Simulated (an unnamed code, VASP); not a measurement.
# One calculation of TaN, two programs

```
Ta N
1.0
     5.18500    0.00000    0.00000
    -2.59250    4.49034    0.00000
     0.00000    0.00000    2.90800
Ta N
3 3
Direct
  0.00000 0.00000 0.00000
  0.33333 0.66667 0.50000
  0.66667 0.33333 0.50000
  0.50000 0.00000 0.00000
  0.50000 0.50000 0.00000
  0.00000 0.50000 0.00000
```

Alike in both runs: task single point; functional PBEsol; k mesh 4 × 4 × 7; occupations gaussian, width 0.05 eV; collinear spin; Hubbard terms Ta d U = 7.0 eV.

```csv
,VASP,unnamed code
version,VASP 6.6.1,unnamed code
potentials or method,"VASP PAW PBE potentials, release 64 (Ta_sv_GW, N)","scalar-relativistic, plane waves, PAW"
plane-wave cutoff (eV),700,420
valence electrons in the cell,54,54
```

```csv
,VASP,unnamed code,unnamed code less VASP
gap on the k mesh at the Fermi level (eV),none,none,-
pressure (GPa),24.5,15.1,-9.42
"traceless stress, the component that is largest in VASP (GPa)",5.40,6.84,+1.445
rms of the force components (eV/Å),0.000,0.009,+0.0089
net moment per atom (μB),0.00,0.00,+0.001
```

VASP's potentials were made for PBE, not for PBEsol. The programs project onto different local orbitals, so the same U acts differently, and such runs can settle in different states. Atom by atom the forces differ by 0.009 eV/Å (rms over components). A gap of «none» marks a metal or a gap that the smearing closes. The unnamed code's warnings: filled band counts differ across k points, seeded moment not kept, specified occupation not kept, symmetry narrowed by occupation matrices.

Neither program's run includes spin-orbit coupling.

Cost of the runs:

|  | VASP | unnamed code |
| --- | --- | --- |
| wall time | not given | 11 s |
| run on | 1 core | 4 threads |
| processor | AMD EPYC 7571 | Arm Neoverse V1 |
| launch command | `mpirun -np 1 vasp_std > vasp.out` | `dft run input.yaml --threads 4 --pin off --max-ram 6144MiB --backend cpu --events-out ev --progress --plain --runs-dir out` |

Each time is that of a single run on a shared host, so it is rough. A time includes anything else that the run computed. The unnamed code was a development build.
